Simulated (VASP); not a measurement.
Input of a VASP 6.6.1 run:

INCAR

```
SYSTEM = Ga18HN18
PREC = Accurate ; ENCUT = 520
EDIFF = 1E-6 ; ISMEAR = 0
SIGMA = 0.03 ; LREAL = Auto
LASPH = .True. ; NELM = 120
ALGO = Normal ; ISIF = 2
LWAVE = .False. ; LCHARG = .True.
GGA = PE ; LELF = .True.
LVHAR = .True. ; NBANDS = 368
GGA_COMPAT = .False. ; NELMDL = -8
```

KPOINTS

```
regular mesh
0
Gamma
  1 1 1
  0 0 0
```

Contents of POSCAR:

```
Ga18HN18
1.0
    9.5670000000      0.0000000000      0.0000000000
    0.0000000000     10.3700000000      0.0000000000
    0.0000000000      0.0000000000     21.9440950296
Ga N H
36 36 2
Direct
    0.1666666700      0.0000000000      0.1139258600
    0.0000000000      0.2500000000      0.1558772400
   -0.0002070900      0.0056182900      0.2414826800
    0.1664370600      0.2579940700      0.2809663200
    0.1631307800      0.0029734000      0.3679801500
    0.0003320500      0.2714394100      0.3969656300
    0.1666666700      0.5000000000      0.1139258600
    0.0000000000      0.7500000000      0.1558772400
   -0.0001110600      0.5071877500      0.2414343500
    0.1690400900      0.7552825200      0.2830180500
    0.1660938300      0.5073450000      0.3708032600
    0.0016001300      0.7697978300      0.3970643900
    0.5000000000      0.0000000000      0.1139258600
    0.3333333300      0.2500000000      0.1558772400
    0.3333331400      0.0067106000      0.2407326400
    0.5002306500      0.2579809100      0.2809661000
    0.5035636800      0.0029727100      0.3679886600
    0.3333397600      0.2731376500      0.3955495700
    0.5000000000      0.5000000000      0.1139258600
    0.3333333300      0.7500000000      0.1558772400
    0.3333341400      0.5066446900      0.2414041200
    0.4976309700      0.7552951800      0.2830131400
    0.5005629100      0.5073444500      0.3707880700
    0.3333455100      0.7509482600      0.4165450400
    0.8333333300      0.0000000000      0.1139258600
    0.6666666700      0.2500000000      0.1558772400
    0.6668789300      0.0056230100      0.2414772800
    0.8333379400      0.2571499300      0.2812408600
    0.8333295300      0.0038580900      0.3717448000
    0.6663406600      0.2715129200      0.3969695400
    0.8333333300      0.5000000000      0.1139258600
    0.6666666700      0.7500000000      0.1558772400
    0.6667827700      0.5071856200      0.2414356800
    0.8333337300      0.7566000200      0.2813243600
    0.8333543700      0.5045330900      0.3710468100
    0.6650852300      0.7697352300      0.3970574400
    0.1666666700      0.1885000000      0.1139258600
    0.0000000000      0.4385000000      0.1558772400
    0.0000741800      0.1928370000      0.2427398200
    0.1664562700      0.4450824600      0.2819854000
    0.1670437500      0.1907617300      0.3685894200
    0.0003166300      0.4453892900      0.4080971500
    0.1666666700      0.6885000000      0.1139258600
    0.0000000000      0.9385000000      0.1558772400
    0.0008514900      0.6942298300      0.2429095800
    0.1679262200      0.9439548000      0.2819716100
    0.1696528600      0.6948620100      0.3687242200
    0.0009570500      0.9448318900      0.4086931100
    0.5000000000      0.1885000000      0.1139258600
    0.3333333300      0.4385000000      0.1558772400
    0.3333334600      0.1935924200      0.2427005900
    0.5002149500      0.4450741300      0.2819810200
    0.4996544500      0.1907782400      0.3685991300
    0.3333377800      0.4461658800      0.4070763300
    0.5000000000      0.6885000000      0.1139258600
    0.3333333300      0.9385000000      0.1558772400
    0.3333349400      0.6933289300      0.2421976400
    0.4987461700      0.9439676500      0.2819724600
    0.4970158800      0.6948540800      0.3687145300
    0.3333454600      0.9419325400      0.4069177000
    0.8333333300      0.1885000000      0.1139258600
    0.6666666700      0.4385000000      0.1558772400
    0.6665972100      0.1928392500      0.2427388100
    0.8333343100      0.4446624300      0.2820379700
    0.8333155100      0.1916938400      0.3687807300
    0.6663584700      0.4454701700      0.4081083100
    0.8333333300      0.6885000000      0.1139258600
    0.6666666700      0.9385000000      0.1558772400
    0.6658165300      0.6942291000      0.2429095800
    0.8333346700      0.9445088300      0.2826114900
    0.8333558500      0.6922582300      0.3688595200
    0.6657204700      0.9447645400      0.4086826200
    0.3332853700      0.7136799100      0.4854165500
    0.3333375500      0.9767606000      0.4506284000
```

Potentials or basis: VASP PAW PBE potentials, release 64 (Ga_d, N, H).

The run is started by

```sh
$ cat potpaw_PBE.64/Ga_d/POTCAR potpaw_PBE.64/N/POTCAR potpaw_PBE.64/H/POTCAR > POTCAR
$ mpirun -np 1 vasp_gam > vasp.out
```

(1) What does it give for the largest force?

(2) Estimate the band gap on the k mesh.

## Answers

(1) 2.410 eV/Å.

(2) 0.73 eV.

Caveat: the k points lie up to 0.66 Å⁻¹ apart; there is no dipole correction, which matters where the two faces differ.

The PBE single point behind this (74 atoms in its input) took 90 min of wall time on one MPI rank of Intel Xeon 8259CL. The host was shared with other jobs.
